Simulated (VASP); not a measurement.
# TiAl5 in VASP: further runs, part 3 of 3

VASP 6.6.1. The steps go on from the part before.

## (4) Single point, PBE

INCAR reads:

```
  PREC = Accurate
  ENCUT = 520
  EDIFF = 1E-6
  ISMEAR = 0
  SIGMA = 0.1
  LREAL = F
  LASPH = T
  NELM = 80
  ALGO = Fast
  ISIF = 2
  LWAVE = F
  LCHARG = T
  GGA = PE
  LELF = T
  LVHAR = T
  NBANDS = 39
  ISYM = 0
```

KPOINTS reads:

```
regular mesh
0
Gamma
  4 4 3
```

POSCAR reads:

```
TiAl5
1.0
   -4.0428362626     -4.0639522790     -0.0790272216
    0.0790041914      4.0639881203      4.0428963842
   -4.0843459918      4.0241636895     -4.0843406133
Al Ti
10 2
Direct
    0.4986639590      0.9996037008      0.9998181883
    0.8404545255      0.1578291652      0.6654531685
    0.3362060022      0.1620687495      0.6694181704
    0.6568691844      0.3413743713      0.3341836621
    0.1611208418      0.3371385788      0.3302202389
    0.9986630156      0.4996012410      0.9998182594
    0.8361977281      0.6620631425      0.6694189933
    0.3404441797      0.6578397777      0.6654572807
    0.6611262251      0.8371409743      0.3302199842
    0.1568774271      0.8413654044      0.3341796785
    0.9986631409      0.9996045569      0.9998155419
    0.4986657537      0.4996049988      0.9998206653
```

Potentials or basis: VASP PAW PBE potentials, release 64 (Al, Ti_sv).

Run with:

```
$ cat potpaw_PBE.64/Al/POTCAR potpaw_PBE.64/Ti_sv/POTCAR > POTCAR
$ mpirun -np 1 vasp_std > vasp.out
```

OUTCAR:

```text
PREC = Accurate
   ENCUT = 520
   EDIFF = 1E-6
   ISMEAR = 0
   LREAL = F
   LASPH = T
   NELM = 80
   ISIF = 2
   GGA = PE
   ISYM = 0

 ion  position               nearest neighbor table
   1  0.499  1.000  1.000-   6 2.80   6 2.80   3 2.86   9 2.86  11 2.87  11 2.87  12 2.87  12 2.87
                             8 2.88   4 2.88  10 2.88   2 2.88
   2  0.840  0.158  0.665-   8 2.80   8 2.80   5 2.83   9 2.83   3 2.83   7 2.83  11 2.85   6 2.88
                             1 2.88   3 2.90   7 2.90   4 2.99
   3  0.336  0.162  0.669-   7 2.80   7 2.80   4 2.83  10 2.83   2 2.83   8 2.83  11 2.84  12 2.84
                             1 2.86   8 2.90   2 2.90   5 2.98
   4  0.657  0.341  0.334-  10 2.80  10 2.80   3 2.83   7 2.83   5 2.83   9 2.83  12 2.85   1 2.88
                             6 2.88   9 2.90   5 2.90   2 2.99
   5  0.161  0.337  0.330-   9 2.80   9 2.80   2 2.83   8 2.83   4 2.83  10 2.83  12 2.84  11 2.84
                             6 2.86  10 2.90   4 2.90   3 2.98
   6  0.999  0.500  1.000-   1 2.80   1 2.80   5 2.86   7 2.86  12 2.87  12 2.87  11 2.87  11 2.87
                            10 2.88   8 2.88   2 2.88   4 2.88
   7  0.836  0.662  0.669-   3 2.80   3 2.80  10 2.83   4 2.83   8 2.83   2 2.83  12 2.84  11 2.84
[... 1197 lines left out ...]

  FORCE on cell =-STRESS in cart. coord.  units (eV):
  Direction    XX          YY          ZZ          XY          YZ          ZX
  --------------------------------------------------------------------------------------
  -------------------------------------------------------------------------------------
  Total       -0.1243258      0.0176622     -0.1250642      0.0844613      0.0836707      0.0176524
  in kB       -1.0093948      0.1433981     -1.0153896      0.6857369      0.6793178      0.1433186
  external PRESSURE =      -0.6271288 kB  Pullay stress =       0.0000000 kB

 VOLUME and BASIS-vectors are now :
 -----------------------------------------------------------------------------
  energy-cutoff  :      520.00
  volume of cell :      197.34
      direct lattice vectors                 reciprocal lattice vectors
    -4.042836263 -4.063952279 -0.079027222    -0.166556788 -0.082041498  0.085724274
     0.079004191  4.063988120  4.042896384    -0.085723891  0.082039664  0.166554930
    -4.084345992  4.024163689 -4.084340613    -0.081631362  0.082794606 -0.081631347

 POSITION                                       TOTAL-FORCE (eV/Angst)
 -----------------------------------------------------------------------------------
     -6.02065      6.05926     -0.08171        -0.000083      0.000031      0.000019
     -6.10329     -0.09626     -2.14627        -0.008539     -0.000516     -0.008633
     -4.08056      1.98617     -2.10547        -0.007330     -0.005281     -0.007342
     -3.99357      0.06267     -0.03669         0.008573      0.000463      0.008664
     -1.97348      2.04420      0.00155         0.007354      0.005249      0.007393
     -8.08156      1.99529     -2.14268         0.000036      0.000052     -0.000035
     -6.06244      1.98620     -0.12356        -0.007374     -0.005359     -0.007325
     -4.04235      3.96781     -0.08528        -0.008666     -0.000846     -0.008800
     -3.95542      2.04420      1.98350         0.007396      0.005318      0.007392
     -1.93266      4.12655      2.02425         0.008594      0.000819      0.008753
     -8.04205      4.02728     -0.12121        -0.000134      0.000033     -0.000170
     -6.06017      4.02728     -2.10317         0.000173      0.000038      0.000085
 -----------------------------------------------------------------------------------
    total drift:                                0.000086      0.000056      0.000047

  FREE ENERGIE OF THE ION-ELECTRON SYSTEM (eV)
  ---------------------------------------------------
  free  energy   TOTEN  =       -55.0765592950 eV

  energy  without entropy=      -55.0533278633  energy(sigma->0) =      -55.06494358
```

OSZICAR:

```text
N       E                     dE             d eps       ncg     rms          rms(c)
DAV:   1     0.359862437702E+03    0.35986E+03   -0.22163E+04  2028   0.126E+03
DAV:   2    -0.162977923455E+02   -0.37616E+03   -0.36401E+03  2070   0.323E+02
DAV:   3    -0.552336953474E+02   -0.38936E+02   -0.37679E+02  3203   0.924E+01
[... 25 lines left out ...]
RMM:  29    -0.550765544806E+02   -0.23860E-05   -0.28333E-05  2986   0.192E-02    0.436E-03
RMM:  30    -0.550765563736E+02   -0.18930E-05   -0.20770E-05  2585   0.145E-02    0.697E-03
RMM:  31    -0.550765576365E+02   -0.12630E-05   -0.14304E-05  2515   0.119E-02    0.646E-03
RMM:  32    -0.550765586256E+02   -0.98907E-06   -0.11382E-05  2340   0.105E-02    0.638E-03
RMM:  33    -0.550765592950E+02   -0.66945E-06   -0.81894E-06  2208   0.950E-03
   1 F= -.55076559E+02 E0= -.55064944E+02  d E =-.232314E-01
```

It took 23 min on 1 thread of Intel Xeon 8259CL, shared host; peak memory 0.39 GiB.

What came out:

```yaml
Free_energy: -55.0766 eV
Pressure: -0.1 GPa
Largest_force: 0.012 eV/Å
Band_gap_on_the_k_mesh: zero (bands 27 and 28 overlap by 1.21 eV)
```

Forces on the atoms (eV/Å):
```
Al   0.000  0.000  0.000
Al  -0.009 -0.001 -0.009
Al  -0.007 -0.005 -0.007
Al   0.009  0.000  0.009
Al   0.007  0.005  0.007
Al   0.000  0.000  0.000
Al  -0.007 -0.005 -0.007
Al  -0.009 -0.001 -0.009
Al   0.007  0.005  0.007
Al   0.009  0.001  0.009
Ti   0.000  0.000  0.000
Ti   0.000  0.000  0.000
```

## (5) Single point, PBE

INCAR reads:

```
SYSTEM = TiAl5
PREC = Accurate ; ENCUT = 520
EDIFF = 1E-6 ; ISMEAR = 0
SIGMA = 0.1 ; LREAL = .False.
LASPH = .True. ; NELM = 60
ALGO = Fast ; ISIF = 2
LWAVE = .False. ; LCHARG = .False.
GGA = PE ; ISYM = 0
NBANDS = 39
```

KPOINTS reads:

```
Automatic mesh
0
Gamma
  4 4 3
  0 0 0
```

POSCAR reads:

```
TiAl5
1.0
   -4.0429342460     -4.0640423361     -0.0791162339
    0.0791773559      4.0639549266      4.0427878110
   -4.0843722988      4.0240970388     -4.0843862520
Al Ti
10 2
Direct
    0.5081175252      0.9905855765     -0.0013873678
    0.0039135191      0.9948646120      0.0025771973
    0.8288195211      0.1699631009      0.6633774538
    0.3245863681      0.1742132112      0.6673402158
    0.6663697153      0.3324162511      0.3329760179
    0.5039094596      0.4948630389      0.0025759367
    0.0081123082      0.4905934767     -0.0013831652
    0.8245939480      0.6742061953      0.6673367686
    0.3288231941      0.6699648741      0.6633768397
    0.1663712469      0.8324177172      0.3329767344
    0.1663715384      0.3324185938      0.3329771641
    0.6663718873      0.8324191786      0.3329758727
```

Run with:

```
$ cat potpaw_PBE.64/Al/POTCAR potpaw_PBE.64/Ti_sv/POTCAR > POTCAR
$ mpirun -np 1 vasp_std > vasp.out
```

Run time: 23 min. Hardware: 1 thread of Intel Xeon 8259CL, shared host; peak memory 0.38 GiB.

It converged, with:

```yaml
Free_energy: -55.0766 eV
Pressure: -0.1 GPa
Largest_force: 0.013 eV/Å
Band_gap_on_the_k_mesh: zero (bands 27 and 28 overlap by 1.21 eV)
```

Forces in eV/Å, atoms in the order of the input:
```
Al  -0.009  0.000 -0.009
Al  -0.007 -0.005 -0.008
Al   0.008  0.005  0.007
Al   0.009  0.001  0.009
Al   0.000  0.000  0.000
Al  -0.008 -0.005 -0.007
Al  -0.009 -0.001 -0.009
Al   0.009  0.001  0.009
Al   0.007  0.005  0.008
Al   0.000  0.000  0.000
Ti   0.000  0.000  0.000
Ti   0.000  0.000  0.000
```

Stress tensor (GPa, compression positive):
```
-0.14  0.06  0.02
 0.06 -0.03  0.06
 0.02  0.06 -0.14
```

Levels at points of the mesh, in eV from the Fermi level:
```tsv
k point	band 25	band 26	band 27	band 28	band 29	band 30
(0.00, 0.00, 0.00)	-1.38	-1.36	-1.19	-0.67	-0.31	0.15
(0.50, 0.00, 0.00)	0.38	0.38	0.55	0.55	0.73	0.73
(0.00, 0.50, 0.00)	0.38	0.38	0.55	0.55	0.73	0.73
(0.50, 0.50, 0.00)	0.04	0.09	0.11	0.27	0.44	0.70
```

## (6) The runs side by side

| cell | k mesh | gap on the mesh (eV) | pressure (GPa) | largest force (eV/Å) |
| --- | --- | --- | --- | --- |
| a = 5.651, b = 5.652, c = 7.117 Å, angles 91.4, 88.6, 119.8°, 12 atoms, atomic positions A | 3 × 3 × 2, shifted | none | -0.1 | - |
| a = 5.652, b = 5.651, c = 7.116 Å, angles 91.4, 88.6, 119.8°, 12 atoms, atomic positions B | 3 × 3 × 2, shifted | none | -0.1 | 0.01 |
| a = 5.733, b = 5.733, c = 7.040 Å, angles 90.7, 89.3, 121.5°, 12 atoms, atomic positions C | 4 × 4 × 3 | none | -0.1 | 0.01 |

Alike in all rows: task single point; level PBE; potentials or basis VASP PAW PBE potentials, release 64 (Al, Ti_sv); no spin polarisation; cutoff (eV) 520; smearing gaussian 0.1 eV.

Caveats: some runs use coarse meshes.

Total energies depend on the potentials used, so only differences within one code and one set of settings carry meaning.
